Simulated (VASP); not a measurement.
Crystal: GeCN2.

```
CELL_PARAMETERS angstrom
1.79379 1.03565 4.92196
-1.79379 1.03565 4.92196
0.00000 -2.07129 4.92196
ATOMIC_POSITIONS crystal
Ge 0.00000 0.00000 0.00000
N 0.58390 0.58390 0.58390
N 0.41610 0.41610 0.41610
C 0.50000 0.50000 0.50000
```

Base run:

| Quantity | Value |
| --- | --- |
| Program | VASP 6.6.1 |
| Functional | PBE |
| Potentials or basis | VASP PAW PBE potentials, release 64 (Ge_d, N, C) |
| Cutoff | 600 eV |
| k mesh | 5 × 5 × 5 |
| Occupations | fermi-dirac, width 0.03 eV |
| Spin | no spin polarisation |

Its results: band gap on the k mesh 1.44 eV (least direct gap 2.21 eV); pressure 0.0 GPa; largest force 0.074 eV/Å.

Task: The run is repeated on the same cell with these changes: functional from PBE to PBE-based global hybrid with 25 % exact exchange; cutoff from 600 eV to 640 eV; occupations from fermi-dirac, width 0.03 eV to fermi-dirac, width 0.05 eV. What comes out?

Result: Band gap on the k mesh 2.80 eV (least direct gap 3.66 eV); pressure -3.2 GPa; largest force 0.826 eV/Å.

Caveats: the stress differs along the axes, from -8 to -1 GPa (at least some runs); the PAW data sets were made with another functional, which shifts forces and pressure a little (at least some runs).

A k mesh can miss the band edges.

Of two timed runs behind this (inputs of 4 atoms), the shorter took 1.7 min of wall time and the longer 38 min, on 1 to 8 MPI ranks of Intel Xeon Platinum 8375C (Ice Lake) or virtual AMD Turin. Of these: PBE single point, 1.7 min on one MPI rank. Launch command of the longer: `mpirun -np 8 vasp_std > vasp.out`. The hosts were shared with other jobs, which can slow a run.
